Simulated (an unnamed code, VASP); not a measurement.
## TePt in VASP and in the unnamed code

```
Te Pt
1.0
     0.00000    2.87303    2.87303
     2.87303    0.00000    2.87303
     2.87303    2.87303    0.00000
Te Pt
1 1
Cartesian
  4.3095 4.3095 4.3095
  0.0000 0.0000 0.0000
```

Change from the starting cell: as made, not relaxed: species swapped into the BeS type (F-43m, No. 216).

Alike in both runs: task single point; functional PBE; k mesh 8 × 8 × 8; occupations fermi-dirac, width 0.05 eV; no spin polarisation.

|  | VASP | unnamed code |
| --- | --- | --- |
| version | VASP 6.6.1 | unnamed code |
| potentials or method | VASP PAW PBE potentials, release 64 (Te, Pt) | unnamed-code PAW |
| plane-wave cutoff (eV) | 500 | 420 |
| valence electrons in the cell | 16 | 34 |

The unnamed code gave:

| Item | Value |
| --- | --- |
| gap on the k mesh at the Fermi level (eV) | none |
| pressure (GPa) | 18.3 |

Problem. What did VASP give for the same quantities?

Solution. gap on the k mesh at the Fermi level (eV): none; pressure (GPa): 17.8.

A gap of «none» marks a metal or a gap that the smearing closes. VASP's potentials hold 16 valence electrons a cell and the unnamed code's 34, so a difference there can come from the potentials and not from the codes.

Neither program's run includes spin-orbit coupling.

Run times:

|  | VASP | unnamed code |
| --- | --- | --- |
| wall time | not given | 1.6 s |
| run on | 1 core | 2 threads |
| processor | Intel Xeon 8259CL | Arm Neoverse V2 |
| launch command | `mpirun -np 1 vasp_std > vasp.out` | `dft run input.yaml --threads 2 --pin off --max-ram 5632MiB --backend cpu --events-out ev --progress --plain --runs-dir out` |

Each run was timed once on a shared host, so it is rough. A time includes anything else that the run computed. The unnamed code was a development build.
